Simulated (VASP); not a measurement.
O, 1 atom in the cell. Symmetry: Fm-3m, No. 225, cubic system. Conventional cell: a = 3.130 Å, b = 3.130 Å, c = 3.130 Å, α = 90.00°, β = 90.00°, γ = 90.00°. O (site symmetry m-3m) has 12 O at 2.21 Å within 2.9 Å. 

- Program: VASP 6.6.1
- Task: single point
- Functional: PBEsol
- Potentials or basis: VASP PAW PBE potentials, release 64 (O)
- Cutoff: 600 eV
- k mesh: 16 × 16 × 16
- Occupations: fermi-dirac, width 0.03 eV
- Spin: no spin polarisation
- Dipole correction: no
- Further INCAR settings: ALGO = Normal; EDIFF = 1e-06; NBANDS = 9

Potentials or basis: VASP PAW PBE potentials, release 64 (O).

Command:

```console
$ cat potpaw_PBE.64/O/POTCAR > POTCAR
$ mpirun -np 1 vasp_std > vasp.out
```

Hardware: 1 thread of Intel(R) Xeon(R) 6975P-C (Granite Rapids), with other jobs on the host.

Question: How long does it take, and how much memory?

Answer: It took 4 s on 1 thread of Intel(R) Xeon(R) 6975P-C (Granite Rapids), with other jobs on the host, peak memory 0.11 GiB. Counts: scf iterations 9, k points 145.
